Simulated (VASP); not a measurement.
A run of VASP 6.6.1 is set up as follows.

The input INCAR:

```
PREC = Accurate
ENCUT = 600
EDIFF = 1E-8
ISMEAR = 0
SIGMA = 0.01
LREAL = F
LASPH = T
NELM = 120
ALGO = Normal
ISIF = 2
LWAVE = F
LCHARG = T
GGA = PE
NBANDS = 11
IBRION = 8
NSW = 1
LEPSILON = T
GGA_COMPAT = F
```

File KPOINTS:

```
regular mesh
0
Gamma
  12 12 12
```

POSCAR

```
C
1.0
    0.0000000000      1.7858137517      1.7858137517
    1.7858137517      0.0000000000      1.7858137517
    1.7858137517      1.7858137517      0.0000000000
C
2
Direct
    0.5000000000      0.5000000000      0.5000000000
    0.7500000000      0.7500000000      0.7500000000
```

Potentials or basis: VASP PAW PBE potentials, release 64 (C).

The run is started by

```bash
$ cat potpaw_PBE.64/C/POTCAR > POTCAR
$ mpirun -np 1 vasp_std > vasp.out
```

Predict the electronic dielectric tensor (diagonal).

5.86.

What does it give for the Born charges (mean of the diagonal)?

C +0.00 e.

What does it give for the highest phonon frequency at Γ?

1294 cm⁻¹.

Electronic dielectric tensor:
```
5.86 0.00 0.00
0.00 5.86 0.00
0.00 0.00 5.86
```

Timing: the PBE phonon run behind this took 68 s of wall time on one MPI rank of Intel Xeon 8481C. The host was shared with other jobs.
